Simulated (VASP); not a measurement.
CdTeH, 6 atoms in the cell. The cell holds a slab with vacuum, 6 atoms: a = 4.679 Å, b = 4.679 Å, c = 22.581 Å, α = 90.00°, β = 90.00°, γ = 120.00°. 

| Property | Result |
| --- | --- |
| Program | VASP 6.6.1 |
| Task | single point |
| Functional | PBE |
| Potentials or basis | VASP PAW PBE potentials, release 64 (Te, Cd, H) |
| Cutoff | 400 eV |
| k mesh | 6 × 6 × 1 |
| Occupations | gaussian, width 0.05 eV |
| Spin | no spin polarisation |
| Dipole correction | yes |
| Further INCAR settings | ALGO = Normal; EDIFF = 1e-06; NBANDS = 28; NELMDL = -8 |

Potentials or basis: VASP PAW PBE potentials, release 64 (Te, Cd, H).

Run with:

```sh
$ cat potpaw_PBE.64/Te/POTCAR potpaw_PBE.64/Cd/POTCAR potpaw_PBE.64/H/POTCAR > POTCAR
$ mpirun -np 1 vasp_std > vasp.out
```

Hardware: 1 thread of Intel Xeon 8481C, on a shared host.

**Question.** How long does it take, and how much memory?

**Answer.** Wall time 4 min on 1 thread of Intel Xeon 8481C (shared host), peak memory 0.45 GiB. Counts: scf iterations 27, k points 13.
